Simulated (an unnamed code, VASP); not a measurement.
## LiGaI2: VASP beside the unnamed code

```
CELL_PARAMETERS angstrom
-4.44913 0.00000 0.00000
0.00000 7.70611 0.00000
2.22456 -1.28435 -7.49567
ATOMIC_POSITIONS crystal
Li 0.25000 0.75000 0.50000
Li 0.75000 0.25000 0.50000
Ga 0.50000 0.50000 0.00000
Ga 0.00000 0.00000 0.00000
I 0.86109 0.62036 0.72217
I 0.36109 0.12036 0.72217
I 0.63891 0.87964 0.27783
I 0.13891 0.37964 0.27783
```

Alike in both runs: task single point; functional PBE; k mesh 4 × 2 × 4; occupations gaussian, width 0.1 eV; no spin polarisation.

|  | VASP | unnamed code |
| --- | --- | --- |
| version | VASP 6.6.1 | unnamed code |
| potentials or method | VASP PAW PBE potentials, release 64 (Li_sv, Ga_d, I), cutoff 520 eV | scalar-relativistic, plane waves, PAW |
| valence electrons in the cell | 60 | 100 |

|  | VASP | unnamed code | unnamed code less VASP |
| --- | --- | --- | --- |
| gap on the k mesh at the Fermi level (eV) | 2.06 | 2.07 | +0.003 |
| least direct gap on the mesh (eV) | 2.06 | 2.07 | +0.003 |

The functional is the same, so the differences come from potentials, cutoffs and numerics. VASP's potentials hold 60 valence electrons a cell and the unnamed code's 100, so a difference there can come from the potentials and not from the codes.

Spin-orbit coupling is off throughout. Noted on VASP's run: the cutoff is short for stress, so the pressure is rough.

Run times:

- unnamed code: 11 s of wall time on 1 thread of an Intel Xeon 6975P-C (Granite Rapids), started by `dft run input.yaml --threads 1 --pin off --max-ram 2560MiB --backend cpu --events-out ev --progress --plain --runs-dir out`.

Each time is that of a single run on a host shared with other jobs, which can slow it. A run may also have computed things that aren't shown. The unnamed code was a development build. These times show the scale of the cost.
